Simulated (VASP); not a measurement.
Set up this calculation in VASP 6.6.1, as the native input.

* Task: single point
* Functional: PBEsol
* Potentials or basis: VASP PAW PBE potentials, release 64 (In_d, F)
* Cutoff: 520 eV
* k mesh: 14 × 14 × 14
* Occupations: fermi-dirac, width 0.08 eV
* Spin: no spin polarisation
* Dipole correction: no
* Further INCAR settings: ALGO = Normal; EDIFF = 1e-07; NBANDS = 17

The structure of InF (zincblende type) lies in POSCAR:

```
InF
1.0
    0.0000000000      2.5298082629      2.5298082629
    2.5298082629      0.0000000000      2.5298082629
    2.5298082629      2.5298082629      0.0000000000
In F
1 1
Direct
    0.0000000000      0.0000000000      0.0000000000
    0.2500000000      0.2500000000      0.2500000000
```

One way to write it, as run:

INCAR

```
PREC     = Accurate       # precision mode
ENCUT    = 520            # plane-wave cutoff, eV
EDIFF    = 1E-7           # SCF threshold, eV
ISMEAR   = -1             # smearing method
SIGMA    = 0.08           # smearing width, eV
LREAL    = False          # projectors in reciprocal space
LASPH    = True           # aspherical terms in the spheres
NELM     = 80             # most SCF steps
ALGO     = Normal         # electronic algorithm
ISIF     = 2              # what is computed and relaxed
LWAVE    = False          # write WAVECAR
LCHARG   = True           # write CHGCAR
GGA      = PS             # functional
LELF     = True           # ELF
LVHAR    = True         
NBANDS   = 17             # bands
```

KPOINTS

```
Automatic mesh
0
Gamma
  14 14 14
```

Potentials or basis: VASP PAW PBE potentials, release 64 (In_d, F).

Command:

```bash
$ cat potpaw_PBE.64/In_d/POTCAR potpaw_PBE.64/F/POTCAR > POTCAR
$ mpirun -np 1 vasp_std > vasp.out
```

Results of the run:

```yaml
Pressure: 28.2 GPa
Band_gap_on_the_k_mesh: zero (bands 10 and 11 overlap by 0.18 eV)
```

Caveat: the cell stands under pressure; the PAW data sets were made with another functional, which shifts forces and pressure a little; spin-orbit coupling is left out, which moves the levels of the heavy elements.

It took 25 s on 1 thread of Intel Xeon 8481C (shared host), peak memory 0.2 GiB.
